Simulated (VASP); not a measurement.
# Ga4Sb3As (P-43m) in VASP: further runs, part 2 of 2

VASP 6.6.1. Earlier steps stand in the parts before.

## Step 4: Single point, r2SCAN

POSCAR reads:

```
Ga4Sb3As
1.0
    6.0191720579      0.0000000000      0.0000000000
    0.0000000000      6.0191720579      0.0000000000
    0.0000000000      0.0000000000      6.0191720579
As Ga Sb
1 4 3
Direct
    0.0000000000      0.0000000000      0.0000000000
    0.7587795027      0.7587795027      0.7587795027
    0.2412204973      0.2412204973      0.7587795027
    0.2412204973      0.7587795027      0.2412204973
    0.7587795027      0.2412204973      0.2412204973
    0.5000000000      0.5000000000      0.0000000000
    0.5000000000      0.0000000000      0.5000000000
    0.0000000000      0.5000000000      0.5000000000
```

INCAR.step1 reads:

```
SYSTEM = Ga4Sb3As
ALGO = Normal
EDIFF = 1E-4
ENCUT = 520
GGA = PE
ISMEAR = -1
LASPH = .True.
LCHARG = .False.
LREAL = .False.
LWAVE = .True.
NBANDS = 46
NELM = 80
PREC = Accurate
SIGMA = 0.02
```

INCAR.step2 reads:

```
SYSTEM = Ga4Sb3As
ALGO = Normal
EDIFF = 1E-6
ENCUT = 520
ISIF = 2
ISMEAR = -1
ISTART = 1
LASPH = .True.
LCHARG = .False.
LMIXTAU = .True.
LREAL = .False.
LWAVE = .False.
METAGGA = R2SCAN
NBANDS = 46
NELM = 80
PREC = Accurate
SIGMA = 0.02
```

KPOINTS reads:

```
k-points
0
Gamma
  4 4 4
  0 0 0
```

Command:

```bash
> cat potpaw_PBE.64/As/POTCAR potpaw_PBE.64/Ga_d/POTCAR potpaw_PBE.64/Sb/POTCAR > POTCAR
> cp INCAR.step1 INCAR
> mpirun -np 1 vasp_std > vasp.out
> cp INCAR.step2 INCAR
> mpirun -np 1 vasp_std > vasp.out
```

Wall time 5.6 min (1 thread of AMD EPYC 9R45 (Zen 5), shared host); peak memory 0.38 GiB.

It converged, with:

* Free energy: -139.6448 eV
* Pressure: 0.0 GPa
* Largest force: 0.014 eV/Å
* Band gap on the k mesh: 0.11 eV (least direct gap 0.28 eV)

Forces in eV/Å, atoms in the order of the input:
```
As   0.000  0.000  0.000
Ga   0.008  0.008  0.008
Ga  -0.008 -0.008  0.008
Ga  -0.008  0.008 -0.008
Ga   0.008 -0.008 -0.008
Sb   0.000  0.000  0.000
Sb   0.000  0.000  0.000
Sb   0.000  0.000  0.000
```

Levels at points of the mesh, in eV from the valence-band top:
| k point | band 34 | band 35 | band 36 | band 37 | band 38 | band 39 |
| --- | --- | --- | --- | --- | --- | --- |
| (0.00, 0.00, 0.00) | 0.00 | 0.00 | 0.00 | 0.28 | 1.25 | 1.25 |
| (0.50, 0.00, 0.00) | -1.96 | -1.53 | -1.53 | 1.48 | 1.69 | 2.94 |
| (0.50, 0.50, 0.00) | -1.54 | -1.18 | -0.95 | 2.01 | 2.22 | 2.63 |
| (0.50, 0.50, 0.50) | -1.07 | -0.88 | -0.88 | 0.11 | 0.99 | 0.99 |

Caveat: the PAW data sets were made with another functional, which shifts forces and pressure a little; spin-orbit coupling is left out, which moves the levels of the heavy elements. A k mesh can miss the band edges.

## Step 5: Single point, r2SCAN

POSCAR is that of step 4.

INCAR.step1 reads:

```
ALGO = Normal
EDIFF = 1E-4
ENCUT = 520
GGA = PE
ISMEAR = -1
LASPH = True
LCHARG = False
LREAL = False
LWAVE = True
NBANDS = 46
NELM = 60
PREC = Accurate
SIGMA = 0.02
```

INCAR.step2 reads:

```
ALGO = Normal
EDIFF = 1E-6
ENCUT = 520
ISIF = 2
ISMEAR = -1
ISTART = 1
LASPH = True
LCHARG = True
LELF = True
LMIXTAU = True
LREAL = False
LVHAR = True
LWAVE = False
METAGGA = R2SCAN
NBANDS = 46
NELM = 60
PREC = Accurate
SIGMA = 0.02
```

KPOINTS reads:

```
k-points
0
Gamma
  4 4 4
```

Potentials or basis: VASP PAW PBE potentials, release 64 (As, Ga_d, Sb).

Command:

```bash
> cat potpaw_PBE.64/As/POTCAR potpaw_PBE.64/Ga_d/POTCAR potpaw_PBE.64/Sb/POTCAR > POTCAR
> cp INCAR.step1 INCAR
> mpirun -np 1 vasp_std > vasp.out
> cp INCAR.step2 INCAR
> mpirun -np 1 vasp_std > vasp.out
```

OUTCAR:

```text
EDIFF = 1E-6
   ENCUT = 520
   ISIF = 2
   ISMEAR = -1
   ISTART = 1
   LASPH = True
   LREAL = False
   METAGGA = R2SCAN
   NELM = 60
   PREC = Accurate

 ion  position               nearest neighbor table
   1  0.000  0.000  0.000-   2 2.51   3 2.51   4 2.51   5 2.51
   2  0.759  0.759  0.759-   1 2.51   6 2.64   7 2.64   8 2.64
   3  0.241  0.241  0.759-   1 2.51   6 2.64   7 2.64   8 2.64
   4  0.241  0.759  0.241-   1 2.51   6 2.64   7 2.64   8 2.64
   5  0.759  0.241  0.241-   1 2.51   6 2.64   7 2.64   8 2.64
   6  0.500  0.500  0.000-   2 2.64   3 2.64   4 2.64   5 2.64
   7  0.500  0.000  0.500-   2 2.64   3 2.64   4 2.64   5 2.64
   8  0.000  0.500  0.500-   2 2.64   3 2.64   4 2.64   5 2.64

  LATTYP: Found a simple cubic cell.
 ALAT       =     6.0191720579

  Lattice vectors:

 A1 = (   6.0191720579,   0.0000000000,   0.0000000000)
 A2 = (   0.0000000000,   6.0191720579,   0.0000000000)
 A3 = (   0.0000000000,   0.0000000000,   6.0191720579)

Analysis of symmetry for initial positions (statically):
=====================================================================
 Subroutine PRICEL returns:
 Original cell was already a primitive cell.

 Routine SETGRP: Setting up the symmetry group for a
 simple cubic supercell.

 Subroutine GETGRP returns: Found 24 space group operations
 (whereof 24 operations were pure point group operations)
 out of a pool of 48 trial point group operations.

The static configuration has the point symmetry T_d .

Analysis of symmetry for dynamics (positions and initial velocities):
=====================================================================
 Subroutine PRICEL returns:
 Original cell was already a primitive cell.

 Routine SETGRP: Setting up the symmetry group for a
 simple cubic supercell.

 Subroutine GETGRP returns: Found 24 space group operations
[... 122 lines left out ...]
  Fermi-wavevector in a.u.,A,eV,Ry     =   1.131485  2.138197 17.418980  1.280259
  Thomas-Fermi vector in A             =   2.268184
   LORBIT       =      0    0 simple, 1 ext, 2 COOP (PROOUT), +10 PAW based schemes
   METAGGA = R2SCAN    functional components
   LHFCALC =     F    Hartree Fock is set to
   AEXX    =    0.0000 exact exchange contribution
   IVDW    =     0    specifies the selected vdW correction
   LEPSILON=     F    determine dielectric tensor
   LRPA    =     F    only Hartree local field effects (RPA)
 non-spin polarized calculation
  energy-cutoff  :      520.00
  volume of cell :      218.08
 maximum number of plane-waves:      5910
 NGX is ok and might be reduce to    48
   NGX = 23   NGY = 23   NGZ = 23

 number of electron      72.0000024 magnetization

 Free energy of the ion-electron system (eV)
  ---------------------------------------------------
  ext. energy  EPLUGINS =         0.00000000
  ---------------------------------------------------
  free energy    TOTEN  =      -139.64479130 eV

  energy without entropy =     -139.64428189  energy(sigma->0) =     -139.64453660

 E-fermi :   4.5183     XC(G=0):  -9.8135

 val. band max:        4.4528587555   @ k =   0.0000   0.0000   0.0000
 cond. band min:       4.5602927929   @ k =   0.5000   0.5000   0.5000
 fundamental gap:      0.1074340374
 Fermi energy:         4.5183462102

 k-point     1 :       0.0000    0.0000    0.0000
  band No.  band energies     occupation
      1     -11.1026      2.00000
      2     -11.0747      2.00000
      3     -11.0747      2.00000
      4     -11.0221      2.00000
      5     -11.0221      2.00000
      6     -11.0221      2.00000
[... 479 lines left out ...]
     45       8.6871      0.00000
     46       8.7373      0.00000

------------------------ aborting loop because EDIFF is reached ----------------------------------------

  FORCE on cell =-STRESS in cart. coord.  units (eV):
  Direction    XX          YY          ZZ          XY          YZ          ZX
  --------------------------------------------------------------------------------------
  -------------------------------------------------------------------------------------
  Total        0.0577117      0.0577117      0.0577117      0.0000000      0.0000000      0.0000000
  in kB        0.4239984      0.4239984      0.4239984      0.0000000      0.0000000      0.0000000
  external PRESSURE =       0.4239984 kB  Pullay stress =       0.0000000 kB

 VOLUME and BASIS-vectors are now :
 -----------------------------------------------------------------------------
  energy-cutoff  :      520.00
  volume of cell :      218.08
      direct lattice vectors                 reciprocal lattice vectors
     6.019172058  0.000000000  0.000000000     0.166135806  0.000000000  0.000000000
     0.000000000  6.019172058  0.000000000     0.000000000  0.166135806  0.000000000
     0.000000000  0.000000000  6.019172058     0.000000000  0.000000000  0.166135806

 POSITION                                       TOTAL-FORCE (eV/Angst)
 -----------------------------------------------------------------------------------
      0.00000      0.00000      0.00000        -0.000000     -0.000000      0.000000
      4.56722      4.56722      4.56722         0.008039      0.008039      0.008039
      1.45195      1.45195      4.56722        -0.008039     -0.008039      0.008039
      1.45195      4.56722      1.45195        -0.008039      0.008039     -0.008039
      4.56722      1.45195      1.45195         0.008039     -0.008039     -0.008039
      3.00959      3.00959      0.00000        -0.000000     -0.000000      0.000000
      3.00959      0.00000      3.00959         0.000000      0.000000      0.000000
      0.00000      3.00959      3.00959         0.000000      0.000000      0.000000
 -----------------------------------------------------------------------------------
    total drift:                               -0.000000     -0.000000     -0.000000

  FREE ENERGIE OF THE ION-ELECTRON SYSTEM (eV)
  ---------------------------------------------------
  free  energy   TOTEN  =      -139.6447913027 eV

  energy  without entropy=     -139.6442818932  energy(sigma->0) =     -139.64453660
```

OUTCAR.step1:

```text
EDIFF = 1E-4
   ENCUT = 520
   GGA = PE
   ISMEAR = -1
   LASPH = True
   LREAL = False
[... 716 lines left out ...]
      3.00959      3.00959      0.00000        -0.000000      0.000000     -0.000000
      3.00959      0.00000      3.00959        -0.000000     -0.000000     -0.000000
      0.00000      3.00959      3.00959        -0.000000      0.000000      0.000000
 -----------------------------------------------------------------------------------
    total drift:                                0.000000      0.000000     -0.000000

  FREE ENERGIE OF THE ION-ELECTRON SYSTEM (eV)
  ---------------------------------------------------
  free  energy   TOTEN  =       -30.1361981727 eV

  energy  without entropy=      -30.1349436373  energy(sigma->0) =      -30.13557091
```

It took 5.2 min on 1 thread of AMD EPYC 9R45 (Zen 5), shared host; peak memory 0.38 GiB.

Results:

```yaml
Free_energy: -139.6448 eV
Pressure: 0.0 GPa
Largest_force: 0.014 eV/Å
Band_gap_on_the_k_mesh: 0.11 eV (least direct gap 0.28 eV)
```

Forces on the atoms (eV/Å):
```
As   0.000  0.000  0.000
Ga   0.008  0.008  0.008
Ga  -0.008 -0.008  0.008
Ga  -0.008  0.008 -0.008
Ga   0.008 -0.008 -0.008
Sb   0.000  0.000  0.000
Sb   0.000  0.000  0.000
Sb   0.000  0.000  0.000
```

Levels at points of the mesh, in eV from the valence-band top:
```csv
k point,band 33,band 34,band 35,band 36,band 37,band 38,band 39,band 40
"(0.00, 0.00, 0.00)",-2.62,0.00,0.00,0.00,0.28,1.25,1.25,1.25
"(0.50, 0.00, 0.00)",-1.96,-1.96,-1.53,-1.53,1.48,1.69,2.94,3.19
"(0.50, 0.50, 0.00)",-1.54,-1.54,-1.18,-0.95,2.01,2.22,2.63,2.63
"(0.50, 0.50, 0.50)",-1.07,-1.07,-0.88,-0.88,0.11,0.99,0.99,0.99
```

Caveat: the PAW data sets were made with another functional, which shifts forces and pressure a little; spin-orbit coupling is left out, which moves the levels of the heavy elements. A k mesh can miss the band edges.

## Step 6: Relaxation of cell and atoms, PBE

This run uses another cell than the first one, of 25.09 Å³/atom.

INCAR reads:

```
SYSTEM = Ga4Sb3As
ALGO = Normal
EDIFF = 1E-6
EDIFFG = -0.005
ENCUT = 600
GGA = PE
IBRION = 2
ISIF = 3
ISMEAR = -1
LASPH = .TRUE.
LCHARG = .FALSE.
LREAL = .FALSE.
LWAVE = .FALSE.
NELM = 60
NSW = 80
PREC = Accurate
SIGMA = 0.02
```

KPOINTS reads:

```
k-points
0
G
  4 4 4
  0 0 0
```

POSCAR reads:

```
Ga4Sb3As
1.0
    5.8554286951      0.0000000000      0.0000000000
    0.0000000000      5.8554286951      0.0000000000
    0.0000000000      0.0000000000      5.8554286951
As Ga Sb
1 4 3
Direct
    0.0000000000      0.0000000000      0.0000000000
    0.7500000000      0.7500000000      0.7500000000
    0.2500000000      0.2500000000      0.7500000000
    0.2500000000      0.7500000000      0.2500000000
    0.7500000000      0.2500000000      0.2500000000
    0.5000000000      0.5000000000      0.0000000000
    0.5000000000      0.0000000000      0.5000000000
    0.0000000000      0.5000000000      0.5000000000
```

Potentials or basis: VASP PAW PBE potentials, release 64 (As, Ga_d, Sb).

Command:

```bash
> cat potpaw_PBE.64/As/POTCAR potpaw_PBE.64/Ga_d/POTCAR potpaw_PBE.64/Sb/POTCAR > POTCAR
> mpirun -np 1 vasp_std > vasp.out
```

Wall time 8.8 min (1 thread of AMD EPYC 9R45 (Zen 5), shared host); peak memory 0.37 GiB.

It converged, with:

```yaml
Free_energy: -30.1999 eV
Relaxed_volume: 28.46 Å³/atom
Relaxed_cell: a = 6.106 Å, b = 6.106 Å, c = 6.106 Å, α = 90.00°, β = 90.00°, γ = 90.00°
Space_group_after_relaxing_to_0.1_Å: P-43m (No. 215)
Energy_gained_by_relaxing: 102.1 meV/atom
Ionic_steps: 13
Pressure_after_relaxing: 0.0 GPa
Band_gap_on_the_k_mesh: zero (bands 36 and 37 overlap by 0.19 eV)
```

Step by step:
```tsv
step	energy change (eV)	largest force (eV/Å)	pressure (GPa)	volume (Å³)
1	0.0000	1.1311	8.46	200.76
2	-0.6840	0.2673	-2.40	241.80
3	-0.7675	0.4527	-0.44	230.01
4	-0.7671	0.4652	-0.21	229.40
5	-0.7996	0.2846	-0.03	228.21
6	-0.8162	0.0011	0.26	226.49
7	-0.8163	0.0226	0.21	226.62
8	-0.8163	0.0118	0.26	226.57
9	-0.8169	0.0198	-0.10	228.27
10	-0.8171	0.0070	-0.01	227.64
11	-0.8171	0.0057	0.02	227.59
12	-0.8171	0.0090	0.02	227.62
13	-0.8172	0.0010	0.00	227.67
```

Final structure:
```
As Ga Sb
1.0
     6.10616    0.00000    0.00000
     0.00000    6.10616    0.00000
     0.00000    0.00000    6.10616
As Ga Sb
1 4 3
Direct
  0.00000 0.00000 0.00000
  0.75880 0.75880 0.75880
  0.24120 0.24120 0.75880
  0.24120 0.75880 0.24120
  0.75880 0.24120 0.24120
  0.50000 0.50000 0.00000
  0.50000 0.00000 0.50000
  0.00000 0.50000 0.50000
```

Levels at points of the mesh, in eV from the Fermi level:
```
           k point  band 32  band 33  band 34  band 35  band 36  band 37  band 38  band 39  band 40  band 41
(0.00, 0.00, 0.00)    -2.35    -2.35    -0.35     0.01     0.01     0.01     1.08     1.08     1.08     1.32
(0.50, 0.00, 0.00)    -2.94    -1.75    -1.75    -1.36    -1.36     1.30     1.52     2.54     2.80     3.61
(0.50, 0.50, 0.00)    -2.89    -1.37    -1.37    -1.05    -0.84     1.70     1.87     2.26     2.26     4.31
(0.50, 0.50, 0.50)    -0.95    -0.95    -0.95    -0.78    -0.78    -0.17     0.59     0.59     0.59     3.74
```

Caveat: semilocal functionals underestimate gaps, so a narrow gap can read as zero; spin-orbit coupling is left out, which moves the levels of the heavy elements.

## Step 7: Summary

```csv
task,level,cell,cutoff (eV),gap on the mesh (eV),pressure (GPa),largest force (eV/Å)
single point,PBE,"a = 6.019 Å, 8 atoms, atomic positions A",520,none,2.3,0.03
single point,PBE,"a = 6.104 Å, 8 atoms, atomic positions A",520,none,0.1,-
single point,r2SCAN,"a = 6.019 Å, 8 atoms, atomic positions A",520,0.11,0.0,0.01
relaxation of cell and atoms,PBE,"relaxed from a = 5.855 Å, 8 atoms, atomic positions B",600,none,0.0,-
```

Alike in all rows: potentials or basis VASP PAW PBE potentials, release 64 (As, Ga_d, Sb); no spin polarisation; k mesh 4 × 4 × 4; smearing fermi-dirac 0.02 eV.

Caveats: spin-orbit coupling is left out, which moves the levels of the heavy elements; semilocal functionals underestimate gaps, so a narrow gap can read as zero (at least some runs); the PAW data sets were made with another functional, which shifts forces and pressure a little (at least some runs).

Total energies depend on the potentials used, so only differences within one code and one set of settings carry meaning.
